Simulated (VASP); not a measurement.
# ZnSe in VASP: a series of runs

Aim: see how the results for ZnSe move with the level of theory and the settings. Levels: PBE, PBEsol, LDA. Tasks: single point, relaxation of the atoms.

Everything below comes from runs of VASP 6.6.1. Logs are shortened: lines on timing, memory, paths and dates and some standing lists are left out, and cuts for length are marked.

## (1) The cell of the first run

The typed cell holds 2 atoms: a = 4.018 Å, b = 4.027 Å, c = 3.934 Å, α = 60.78°, β = 59.56°, γ = 59.40°.

## (2) Single point, PBE

The input, INCAR:

```
PREC = Accurate
ENCUT = 500
EDIFF = 1E-6
ISMEAR = 0
SIGMA = 0.1
LREAL = False
LASPH = True
NELM = 120
ALGO = Normal
ISIF = 2
LWAVE = False
LCHARG = False
GGA = PE
NBANDS = 16
GGA_COMPAT = False
```

The input, KPOINTS:

```
Automatic mesh
0
Gamma
  4 4 4
```

The input, POSCAR:

```
ZnSe
1.0
    0.0087838288      2.8209623046      2.8612903515
    2.8023657465     -0.0216459494      2.8917201297
    2.7569640980      2.8059904344      0.0237556990
Zn Se
1 1
Direct
    0.0000000000      0.0000000000      0.0000000000
    0.7500000000      0.7500000000      0.7500000000
```

Potentials or basis: VASP PAW PBE potentials, release 64 (Zn, Se).

The run is started by

```
$ cat potpaw_PBE.64/Zn/POTCAR potpaw_PBE.64/Se/POTCAR > POTCAR
$ mpirun -np 1 vasp_std > vasp.out
```

OUTCAR:

```text
PREC = Accurate
   ENCUT = 500
   EDIFF = 1E-6
   ISMEAR = 0
   LREAL = False
   LASPH = True
   NELM = 120
   ISIF = 2
   GGA = PE

 ion  position               nearest neighbor table
   1  0.000  0.000  0.000-   2 2.42   2 2.44   2 2.45   2 2.47
   2  0.750  0.750  0.750-   1 2.42   1 2.44   1 2.45   1 2.47

  Warning from LATTYP: Got some problem with cell dimensions!
  Tried to take original basis but could not verify dimensions!
  LATTYP: Found a triclinic cell.
 ALAT       =     3.9338273588
 B/A-ratio  =     1.4110764828
 C/A-ratio  =     1.0214149762
 COS(alpha) =     0.0045058195
 COS(beta)  =     0.5066166069
 COS(gamma) =     0.6961399478

  Lattice vectors:

 A1 = (  -2.7569640980,  -2.8059904344,  -0.0237556990)
 A2 = (  -5.5505460157,   0.0366178196,  -0.0541854772)
 A3 = (  -0.0087838288,  -2.8209623046,  -2.8612903515)

Analysis of symmetry for initial positions (statically):
=====================================================================
 Subroutine PRICEL returns:
 Original cell was already a primitive cell.

 Routine SETGRP: Setting up the symmetry group for a
 triclinic supercell.

 Subroutine GETGRP returns: Found  1 space group operations
 (whereof  1 operations were pure point group operations)
 out of a pool of  2 trial point group operations.

The static configuration has the point symmetry C_1 .

Analysis of symmetry for dynamics (positions and initial velocities):
=====================================================================
 Subroutine PRICEL returns:
 Original cell was already a primitive cell.

 Routine SETGRP: Setting up the symmetry group for a
 triclinic supercell.

 Subroutine GETGRP returns: Found  1 space group operations
 (whereof  1 operations were pure point group operations)
 out of a pool of  2 trial point group operations.

The dynamic configuration has the point symmetry C_1 .

 Subroutine INISYM returns: Found  1 space group operations
 (whereof  1 operations are pure point group operations),
 and found     1 'primitive' translations

----------------------------------------------------------------------------------------

                                     Primitive cell

  volume of cell :      44.9009

  direct lattice vectors                    reciprocal lattice vectors
[... 79 lines left out ...]
   ISTART =      0    job   : 0-new  1-cont  2-samecut
   ICHARG =      2    charge: 1-file 2-atom 10-const
   ISPIN  =      1    spin polarized calculation?
   LNONCOLLINEAR =      F non collinear calculations
   LSORBIT =      F    spin-orbit coupling
   LASPH  =      T    aspherical Exc in radial PAW
   ENCUT  =  500.0 eV  36.75 Ry    6.06 a.u.   7.33  7.34  7.17*2*pi/ulx,y,z
   NELM   =    120;   NELMIN=  2; NELMDL= -5     # of ELM steps
   EDIFF  = 0.1E-05   stopping-criterion for ELM
   LREAL  =      F    real-space projection
   EDIFFG = 0.1E-04   stopping-criterion for IOM
   NSW    =      0    number of steps for IOM
   IBRION =     -1    ionic relax: 0-MD 1-quasi-New 2-CG
   NFREE  =      0    steps in history (QN), initial steepest desc. (CG)
   ISIF   =      2    stress and relaxation
   ISYM   =      2    0-nonsym 1-usesym 2-fastsym
   POTIM  = 0.5000    time-step for ionic-motion
   TEBEG  =    0.0;   TEEND  =   0.0 temperature during run
   PSTRESS=    0.0 pullay stress
   NELECT =      18.0000    total number of electrons
   NUPDOWN=      -1.0000    fix difference up-down
   EMIN   =  10.00;   EMAX   =-10.00  energy-range for DOS
   EFERMI =   0.00;   METHOD = LEGACY
   ISMEAR =     0;   SIGMA  =   0.10  broadening in eV -4-tet -1-fermi 0-gaus
   EFERMI_NEDOS =   21; number of points for ismear=-14 and -15
   IALGO  =     38    algorithm
   IMIX   =      4    mixing-type and parameters
     AMIX     =   0.40;   BMIX     =  1.00
     AMIX_MAG =   1.60;   BMIX_MAG =  1.00
  volume/ion in A,a.u.               =      22.45       151.50
  Fermi-wavevector in a.u.,A,eV,Ry     =   1.207111  2.281109 19.825280  1.457117
  Thomas-Fermi vector in A             =   2.342758
   LORBIT       =      0    0 simple, 1 ext, 2 COOP (PROOUT), +10 PAW based schemes
   GGA     = PE    functional components
   LHFCALC =     F    Hartree Fock is set to
   AEXX    =    0.0000 exact exchange contribution
   IVDW    =     0    specifies the selected vdW correction
   LEPSILON=     F    determine dielectric tensor
   LRPA    =     F    only Hartree local field effects (RPA)
 non-spin polarized calculation
 Gauss-broadening in eV      SIGMA  =   0.10
  energy-cutoff  :      500.00
  volume of cell :       44.90
 maximum number of plane-waves:      1156
 NGX is ok and might be reduce to    30
   NGX = 15   NGY = 15   NGZ = 15

 number of electron      17.9999999 magnetization

 Free energy of the ion-electron system (eV)
  ---------------------------------------------------
  ext. energy  EPLUGINS =         0.00000000
  ---------------------------------------------------
  free energy    TOTEN  =        -5.93388704 eV

  energy without entropy =       -5.93388704  energy(sigma->0) =       -5.93388704

 E-fermi :   2.3032     XC(G=0):  -9.3699

 val. band max:        1.8380181113   @ k =   0.0000   0.0000   0.0000
 cond. band min:       3.0877784378   @ k =   0.0000   0.0000   0.0000
 fundamental gap:      1.2497603265
 Fermi energy:         2.3031744504

 k-point     1 :       0.0000    0.0000    0.0000
  band No.  band energies     occupation
      1     -11.5811      2.00000
      2      -4.8740      2.00000
      3      -4.8661      2.00000
      4      -4.8540      2.00000
      5      -4.4888      2.00000
      6      -4.4839      2.00000
[... 433 lines left out ...]
      3      -4.7026      2.00000
      4      -4.5861      2.00000
      5      -4.4596      2.00000
      6      -4.3415      2.00000
[... 8 lines left out ...]
     15      15.0191      0.00000
     16      15.9295      0.00000

 [... further k-points ...]
[... 5 lines left out ...]
  --------------------------------------------------------------------------------------
  -------------------------------------------------------------------------------------
  Total        1.1750475      1.0236715      0.8781156      0.2281203      0.0298433     -0.3316825
  in kB       41.9286258     36.5271533     31.3333565      8.1399023      1.0648852    -11.8352586
  external PRESSURE =      36.5963785 kB  Pullay stress =       0.0000000 kB

 VOLUME and BASIS-vectors are now :
 -----------------------------------------------------------------------------
  energy-cutoff  :      500.00
  volume of cell :       44.90
      direct lattice vectors                 reciprocal lattice vectors
     0.008783829  2.820962305  2.861290352    -0.180723489  0.176071986  0.176457104
     2.802365747 -0.021645949  2.891720130     0.177317907 -0.175681564  0.172661100
     2.756964098  2.805990434  0.023755699     0.183055636  0.178013711 -0.176066682

 POSITION                                       TOTAL-FORCE (eV/Angst)
 -----------------------------------------------------------------------------------
      0.00000      0.00000      0.00000         0.005223     -0.119023      0.080917
      4.17609      4.20398      4.33257        -0.005223      0.119023     -0.080917
 -----------------------------------------------------------------------------------
    total drift:                               -0.000009      0.000157     -0.000021

  FREE ENERGIE OF THE ION-ELECTRON SYSTEM (eV)
  ---------------------------------------------------
  free  energy   TOTEN  =        -5.9338870352 eV

  energy  without entropy=       -5.9338870352  energy(sigma->0) =       -5.93388704
```

stdout:

```text
POSCAR found type information on POSCAR ZnSe
 POSCAR found :  2 types and       2 ions
 scaLAPACK will be used
 LDA part: xc-table for (Slater+PW92), standard interpolation
 POSCAR, INCAR and KPOINTS ok, starting setup
 FFT: planning ... GRIDC
 FFT: planning ... GRID_SOFT
 FFT: planning ... GRID
 WAVECAR not read
 entering main loop
```

Wall time 23 s (1 thread of AMD EPYC 7R43 (Zen 3), shared host); peak memory 0.14 GiB.

Results:

* Free energy: -5.9339 eV
* Pressure: 3.7 GPa
* Largest force: 0.144 eV/Å
* Band gap on the k mesh: 1.25 eV

Forces on the atoms (eV/Å):
```
Zn   0.005 -0.119  0.081
Se  -0.005  0.119 -0.081
```

Caveat: the k points lie up to 0.49 Å⁻¹ apart.

## (3) Single point, PBEsol

This run uses another cell than the first one, of 23.34 Å³/atom.

The input, INCAR:

```
PREC = Accurate
ENCUT = 500
EDIFF = 1E-6
ISMEAR = -1
SIGMA = 0.0064
LREAL = F
LASPH = T
NELM = 120
ALGO = Normal
ISIF = 2
LWAVE = F
LCHARG = F
GGA = PS
NBANDS = 16
GGA_COMPAT = F
```

KPOINTS is that of step 2.

The input, POSCAR:

```
ZnSe
1.0
   -0.0055756123      2.8427898950      2.8970867230
    2.8488281099      0.0137467629      2.8777643478
    2.8591786086      2.8338180185      0.0033962642
Zn Se
1 1
Direct
    0.0000000000      0.0000000000      0.0000000000
    0.7500000000      0.7500000000      0.7500000000
```

Potentials or basis: VASP PAW PBE potentials, release 64 (Zn, Se).

The run is started by

```
$ cat potpaw_PBE.64/Zn/POTCAR potpaw_PBE.64/Se/POTCAR > POTCAR
$ mpirun -np 1 vasp_std > vasp.out
```

OUTCAR:

```text
PREC = Accurate
   ENCUT = 500
   EDIFF = 1E-6
   ISMEAR = -1
   LREAL = F
   LASPH = T
   NELM = 120
   ISIF = 2
   GGA = PS

 ion  position               nearest neighbor table
   1  0.000  0.000  0.000-   2 2.46   2 2.47   2 2.48   2 2.48
   2  0.750  0.750  0.750-   1 2.46   1 2.47   1 2.48   1 2.48

  LATTYP: Found a triclinic cell.
 ALAT       =     4.0718965743
 B/A-ratio  =     1.4031806599
 C/A-ratio  =     0.9968060399
 COS(alpha) =     0.0027779011
 COS(beta)  =     0.5097449021
[... 196 lines left out ...]
      6      -4.8433      2.00000
[... 433 lines left out ...]
      3      -5.0295      2.00000
      4      -4.9427      2.00000
      5      -4.8171      2.00000
      6      -4.7006      2.00000
[... 8 lines left out ...]
     15      14.4512      0.00000
     16      15.1945      0.00000

 [... further k-points ...]
[... 5 lines left out ...]
  --------------------------------------------------------------------------------------
  -------------------------------------------------------------------------------------
  Total       -0.5817420     -0.4896931     -0.6955038     -0.0266798     -0.1174552      0.0815071
  in kB      -19.9655737    -16.8064267    -23.8699175     -0.9156590     -4.0311012      2.7973502
  external PRESSURE =     -20.2139726 kB  Pullay stress =       0.0000000 kB

 VOLUME and BASIS-vectors are now :
 -----------------------------------------------------------------------------
  energy-cutoff  :      500.00
  volume of cell :       46.68
      direct lattice vectors                 reciprocal lattice vectors
    -0.005575612  2.842789895  2.897086723    -0.174688977  0.176046067  0.172091507
     2.848828110  0.013746763  2.877764348     0.175656093 -0.177437160  0.174449716
     2.859178609  2.833818019  0.003396264     0.174389940  0.177138123 -0.173482600

 POSITION                                       TOTAL-FORCE (eV/Angst)
 -----------------------------------------------------------------------------------
      0.00000      0.00000      0.00000        -0.034211      0.023928     -0.008780
      4.27682      4.26777      4.33369         0.034211     -0.023928      0.008780
 -----------------------------------------------------------------------------------
    total drift:                                0.000027      0.000009     -0.000028

  FREE ENERGIE OF THE ION-ELECTRON SYSTEM (eV)
  ---------------------------------------------------
  free  energy   TOTEN  =        -6.6889171050 eV

  energy  without entropy=       -6.6889171050  energy(sigma->0) =       -6.68891710
```

Wall time 21 s (1 thread of AMD EPYC 7R43 (Zen 3), shared host); peak memory 0.14 GiB.

Results:

```yaml
Free_energy: -6.6889 eV
Pressure: -2.0 GPa
Largest_force: 0.043 eV/Å
Band_gap_on_the_k_mesh: 1.02 eV
```

Forces in eV/Å, atoms in the order of the input:
```
Zn  -0.034  0.024 -0.009
Se   0.034 -0.024  0.009
```

Levels at points of the mesh, in eV from the valence-band top:
```
           k point  band 5  band 6  band 7  band 8  band 9  band 10  band 11  band 12  band 13  band 14
(0.00, 0.00, 0.00)   -6.19   -6.19   -0.08   -0.03    0.00     1.02     5.62     5.67     5.75     9.59
(0.50, 0.00, 0.00)   -6.17   -6.04   -5.17   -0.90   -0.81     2.38     6.23     6.32     8.28    10.63
(0.00, 0.50, 0.00)   -6.17   -6.03   -5.17   -0.96   -0.86     2.30     6.14     6.30     8.30    10.65
(0.50, 0.50, 0.00)   -6.14   -6.03   -4.79   -2.12   -2.10     2.88     3.41    10.28    10.90    11.00
(0.00, 0.00, 0.50)   -6.17   -6.04   -5.17   -0.93   -0.83     2.34     6.18     6.31     8.29    10.63
(0.50, 0.00, 0.50)   -6.14   -6.01   -4.68   -2.23   -2.18     2.80     3.23    10.45    10.89    10.99
(0.00, 0.50, 0.50)   -6.14   -6.02   -4.73   -2.20   -2.12     2.83     3.32    10.38    10.84    11.03
(0.50, 0.50, 0.50)   -6.17   -6.04   -5.17   -0.92   -0.82     2.35     6.17     6.35     8.29    10.64
```

Caveat: the k points lie up to 0.48 Å⁻¹ apart; the PAW data sets were made with another functional, which shifts forces and pressure a little.

## (4) Relaxation of the atoms, PBE

This run uses another cell than the first one, of 22.72 Å³/atom.

The input, INCAR:

```
  PREC = Accurate
  ENCUT = 450
  EDIFF = 1E-7
  ISMEAR = 0
  SIGMA = 0.1
  LREAL = F
  LASPH = T
  NELM = 120
  ALGO = Normal
  ISIF = 2
  LWAVE = F
  LCHARG = F
  GGA = PE
  IBRION = 2
  NSW = 30
  EDIFFG = -0.02
  GGA_COMPAT = F
  NELMIN = 4
```

The input, KPOINTS:

```
Automatic mesh
0
Gamma
  2 2 2
```

The input, POSCAR:

```
ZnSe
1.0
    0.0000000000      2.8324425407      2.8324425407
    2.8324425407      0.0000000000      2.8324425407
    2.8324425407      2.8324425407      0.0000000000
Zn Se
1 1
Direct
    0.0000000000      0.0000000000      0.0000000000
    0.7500000000      0.7500000000      0.7500000000
```

The run is started by

```
$ cat potpaw_PBE.64/Zn/POTCAR potpaw_PBE.64/Se/POTCAR > POTCAR
$ mpirun -np 1 vasp_std > vasp.out
```

Run time: 4.5 s. Hardware: 1 thread of AMD EPYC 7R43 (Zen 3), shared host; peak memory 0.11 GiB.

It converged, with:

| Quantity | Value |
| --- | --- |
| Free energy | -4.5433 eV |
| Pressure after relaxing | 8.2 GPa |
| Band gap on the k mesh | 1.17 eV |

Final structure:
```
Zn Se
1.0
     0.00000    2.83244    2.83244
     2.83244    0.00000    2.83244
     2.83244    2.83244    0.00000
Zn Se
1 1
Cartesian
  0.0000 0.0000 0.0000
  4.2487 4.2487 4.2487
```

Levels at points of the mesh, in eV from the valence-band top:
```csv
k point,band 5,band 6,band 7,band 8,band 9,band 10,band 11,band 12,band 13
"(0.00, 0.00, 0.00)",-6.59,-6.59,0.00,0.00,0.00,1.17,5.56,5.56,5.56
"(0.50, 0.00, 0.00)",-6.57,-6.42,-5.37,-0.90,-0.90,2.37,6.15,6.15,8.52
"(0.50, 0.50, 0.00)",-6.54,-6.39,-4.96,-2.25,-2.25,2.78,3.28,10.79,11.10
```

Caveat: the k points lie up to 0.96 Å⁻¹ apart, too coarse for converged energies, forces and pressures; the relaxation stopped at its first step, so nothing moved.

## (5) Single point, LDA, non-collinear spin, zero start, spin-orbit coupling

This run uses another cell than the first one, of 22.72 Å³/atom.

The input, INCAR:

```
  PREC = Accurate
  ENCUT = 500
  EDIFF = 1E-6
  ISMEAR = 0
  SIGMA = 0.1
  LREAL = F
  LASPH = T
  NELM = 200
  ALGO = Normal
  ISIF = 2
  LWAVE = F
  LCHARG = T
  LNONCOLLINEAR = T
  MAGMOM = 0 0 0 0 0 0
  LORBIT = 11
  LSORBIT = T
  GGA_COMPAT = F
  LORBMOM = T
  GGA = CA
  LVHAR = T
  NBANDS = 30
```

The input, KPOINTS:

```
regular mesh
0
Gamma
  4 4 4
```

POSCAR is that of step 4.

Potentials or basis: VASP PAW LDA potentials, release 64 (Zn, Se).

The run is started by

```
$ cat potpaw_LDA.64/Zn/POTCAR potpaw_LDA.64/Se/POTCAR > POTCAR
$ mpirun -np 1 vasp_ncl > vasp.out
```

Wall time 30 s (1 thread of AMD EPYC 7R43 (Zen 3), shared host); peak memory 0.19 GiB.

The run converged. Its results:

- Free energy: -7.3012 eV
- Pressure: -2.6 GPa
- Net moment: 0.00 μB per cell
- Valence electrons inside the program's atomic spheres: Zn 10.78; Se 3.89

Moments on the atoms (μB; x, y, z):
```
Zn  0.00 0.00 0.00
Se  0.00 0.00 0.00
```

Caveat: the k points lie up to 0.48 Å⁻¹ apart.

## (6) Single point, PBE, non-collinear spin, zero start, spin-orbit coupling

This run uses another cell than the first one, of 22.72 Å³/atom.

The input, INCAR:

```
SYSTEM = ZnSe
PREC = Accurate ; ENCUT = 500
EDIFF = 1E-6 ; ISMEAR = 0
SIGMA = 0.1 ; LREAL = .FALSE.
LASPH = .TRUE. ; NELM = 200
ALGO = Normal ; ISIF = 2
LWAVE = .FALSE. ; LCHARG = .FALSE.
LNONCOLLINEAR = .TRUE. ; MAGMOM = 0 0 0 0 0 0
LORBIT = 11 ; LSORBIT = .TRUE.
GGA_COMPAT = .FALSE. ; LORBMOM = .TRUE.
GGA = PE ; NBANDS = 30
```

The input, KPOINTS:

```
regular mesh
0
G
  4 4 4
  0 0 0
```

POSCAR is that of step 5.

Potentials or basis: VASP PAW PBE potentials, release 64 (Zn, Se).

The run is started by

```
$ cat potpaw_PBE.64/Zn/POTCAR potpaw_PBE.64/Se/POTCAR > POTCAR
$ mpirun -np 1 vasp_ncl > vasp.out
```

Wall time 33 s (1 thread of AMD EPYC 7R43 (Zen 3), shared host); peak memory 0.23 GiB.

It converged, with:

| Quantity | Value |
| --- | --- |
| Free energy | -5.9744 eV |
| Pressure | 2.8 GPa |
| Net moment | 0.00 μB per cell |
| Valence electrons inside the program's atomic spheres | Zn 10.77; Se 3.91 |

Moments on the atoms (μB; x, y, z):
```
Zn  0.00 0.00 0.00
Se  0.00 0.00 0.00
```

Caveat: the k points lie up to 0.48 Å⁻¹ apart.

## (7) The runs side by side

| task | level | potentials or basis | spin | cell | k mesh | cutoff (eV) | smearing | gap on the mesh (eV) | pressure (GPa) | moment (μB) | largest force (eV/Å) |
| --- | --- | --- | --- | --- | --- | --- | --- | --- | --- | --- | --- |
| single point | PBE | VASP PAW PBE potentials, release 64 (Zn, Se) | off | a = 4.018, b = 4.027, c = 3.934 Å, angles 60.8, 59.6, 59.4°, 2 atoms | 4 × 4 × 4 | 500 | gaussian 0.1 eV | 1.25 | 3.7 | - | 0.14 |
| single point | PBEsol | VASP PAW PBE potentials, release 64 (Zn, Se) | off | a = 4.059, b = 4.049, c = 4.026 Å, angles 59.8, 60.5, 59.4°, 2 atoms | 4 × 4 × 4 | 500 | fermi-dirac 0.0064 eV | 1.02 | -2.0 | - | 0.04 |
| relaxation of the atoms | PBE | VASP PAW PBE potentials, release 64 (Zn, Se) | off | atoms relaxed from a = 4.006 Å, angles 60.0°, 2 atoms | 2 × 2 × 2 | 450 | gaussian 0.1 eV | 1.17 | 8.2 | - | - |
| single point | LDA | VASP PAW LDA potentials, release 64 (Zn, Se) | non-collinear, zero start, SOC | a = 4.006 Å, angles 60.0°, 2 atoms | 4 × 4 × 4 | 500 | gaussian 0.1 eV | - | -2.6 | 0.00 | - |
| single point | PBE | VASP PAW PBE potentials, release 64 (Zn, Se) | non-collinear, zero start, SOC | a = 4.006 Å, angles 60.0°, 2 atoms | 4 × 4 × 4 | 500 | gaussian 0.1 eV | - | 2.8 | 0.00 | - |

Caveats: all runs use coarse meshes; the PAW data sets were made with another functional, which shifts forces and pressure a little (at least some runs); the relaxation stopped at its first step, so nothing moved (at least some runs).

Total energies depend on the potentials used, so only differences within one code and one set of settings carry meaning.
